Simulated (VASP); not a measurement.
Input of a VASP 6.6.1 run:

File INCAR:

```
SYSTEM = Sn3Se
PREC = Accurate ; ENCUT = 500
EDIFF = 1E-6 ; ISMEAR = 0
SIGMA = 0.05 ; LREAL = .FALSE.
LASPH = .TRUE. ; NELM = 120
ALGO = Normal ; ISIF = 2
LWAVE = .FALSE. ; LCHARG = .FALSE.
GGA = PE ; IVDW = 12
NBANDS = 32 ; GGA_COMPAT = .FALSE.
```

KPOINTS

```
regular mesh
0
G
  5 5 5
  0 0 0
```

The input POSCAR:

```
Sn3Se
1.0
    4.7169370080      0.0000000000      0.0000000000
    0.0000000000      4.7169370080      0.0000000000
    0.0000000000      0.0000000000      4.7169370080
Se Sn
1 3
Direct
    0.0000000000      0.0000000000      0.0000000000
    0.0000000000      0.5000000000      0.5000000000
    0.5000000000      0.0000000000      0.5000000000
    0.5000000000      0.5000000000      0.0000000000
```

Potentials or basis: VASP PAW PBE potentials, release 64 (Se, Sn_d).

Command:

```sh
$ cat potpaw_PBE.64/Se/POTCAR potpaw_PBE.64/Sn_d/POTCAR > POTCAR
$ mpirun -np 1 vasp_std > vasp.out
```

Problem. Predict the band gap on the k mesh.

Solution. Zero (bands 24 and 25 overlap by 1.53 eV).

Problem. Predict the pressure.

Solution. -0.7 GPa.

Problem. Predict the dispersion energy per atom.

Solution. -0.383 eV.

Caveat: spin-orbit coupling is left out, which moves the levels of the heavy elements.

Run time: the PBE+D3(BJ) single point behind this (4 atoms in its input) took 36 s (wall time) on one MPI rank of Intel Xeon 8481C. The host was shared, so the time is rough.
